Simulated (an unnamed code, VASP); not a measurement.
**NbC in VASP and in the unnamed code**

```xyz
2
Lattice="0.0000 2.2346 2.2346 2.2346 0.0000 2.2346 2.2346 2.2346 0.0000" Properties=species:S:1:pos:R:3 pbc="T T T"
Nb    0.0000    0.0000    0.0000
C     2.2346    2.2346    2.2346
```

Alike in both runs: task relaxation of cell and atoms; functional LDA; k mesh 14 × 14 × 14; occupations fermi-dirac, width 0.08 eV; no spin polarisation.

```csv
,VASP,unnamed code
version,VASP 6.6.1,unnamed code
potentials or method,"VASP PAW LDA potentials, release 64 (Nb_sv, C)",scalar-relativistic
plane-wave cutoff (eV),600,820
valence electrons in the cell,17,17
```

VASP gave:

```
relaxed volume (Å³/atom)                                                      : 10.84
relaxed length of the cell vector where the two differ most in proportion (Å) : 3.130
```

Problem. Which values does the unnamed code return?

Solution. Relaxed volume (Å³/atom): 10.85; relaxed length of the cell vector where the two differ most in proportion (Å): 3.131.

LDA's correlation is that of Perdew and Zunger in VASP and of Perdew and Wang (1992) in the unnamed code.

Time and hardware:

- unnamed code: 10 s of wall time on 2 threads of an Intel Xeon 6975P-C (Granite Rapids), started by `dft run input.yaml --threads 2 --pin off --max-ram 5120MiB --backend cpu --events-out ev --progress --plain --runs-dir out`.

Each time is that of a single run on a shared host, so it is rough. The unnamed code's time covers its whole relaxation, of 5 steps. The unnamed code was a development build.
